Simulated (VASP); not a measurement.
Ru2C:

```
Ru C
1.0
     0.00000    3.42200    3.42200
     3.42200    0.00000    3.42200
     3.42200    3.42200    0.00000
Ru C
4 2
Direct
  0.62500 0.62500 0.62500
  0.12500 0.62500 0.62500
  0.62500 0.62500 0.12500
  0.62500 0.12500 0.62500
  0.00000 0.00000 0.00000
  0.25000 0.25000 0.25000
```

The cell was generated, and may not be a known phase.

- Program: VASP 6.6.1
- Task: relaxation of cell and atoms
- Functional: PBE
- Potentials or basis: VASP PAW PBE potentials, release 64 (Ru_pv, C)
- Cutoff: 600 eV
- k mesh: 4 × 4 × 4
- Occupations: gaussian, width 0.1 eV
- Spin: no spin polarisation

At the start: pressure 13.7 GPa; volume 13.36 Å³/atom.

Task: Where does the relaxation end?

Result: Over 3 steps the energy falls by 35.3 meV/atom and the volume is 14.25 Å³/atom (+6.7 %); space group Fd-3m (No. 227, to 0.1 Å) before and after.

Step by step:
| step | energy change (eV) | largest force (eV/Å) | pressure (GPa) | volume (Å³) |
| --- | --- | --- | --- | --- |
| 1 | 0.0000 | 0.0000 | 13.68 | 80.14 |
| 2 | 0.2240 | 0.0000 | -14.59 | 94.12 |
| 3 | -0.2121 | 0.0000 | -0.30 | 85.53 |

Final structure:
```cif
data_structure
_symmetry_space_group_name_H-M 'P 1'
_symmetry_Int_Tables_number 1
_cell_length_a 4.9454
_cell_length_b 4.9454
_cell_length_c 4.9454
_cell_angle_alpha 60.000
_cell_angle_beta 60.000
_cell_angle_gamma 60.000
_cell_volume 85.53
loop_
_atom_site_label
_atom_site_type_symbol
_atom_site_fract_x
_atom_site_fract_y
_atom_site_fract_z
_atom_site_occupancy
Ru1 Ru 0.62500 0.62500 0.62500 1
Ru2 Ru 0.12500 0.62500 0.62500 1
Ru3 Ru 0.62500 0.62500 0.12500 1
Ru4 Ru 0.62500 0.12500 0.62500 1
C1 C 0.00000 0.00000 0.00000 1
C2 C 0.25000 0.25000 0.25000 1
```

Caveat: the k points lie up to 0.39 Å⁻¹ apart in the final cell.

Run time: the PBE cell relaxation behind this (6 atoms in its input) needed 3.1 min of wall time on one MPI rank of Intel Xeon 8481C. The command was `mpirun -np 1 vasp_std > vasp.out`. The host was shared, so the time is rough.
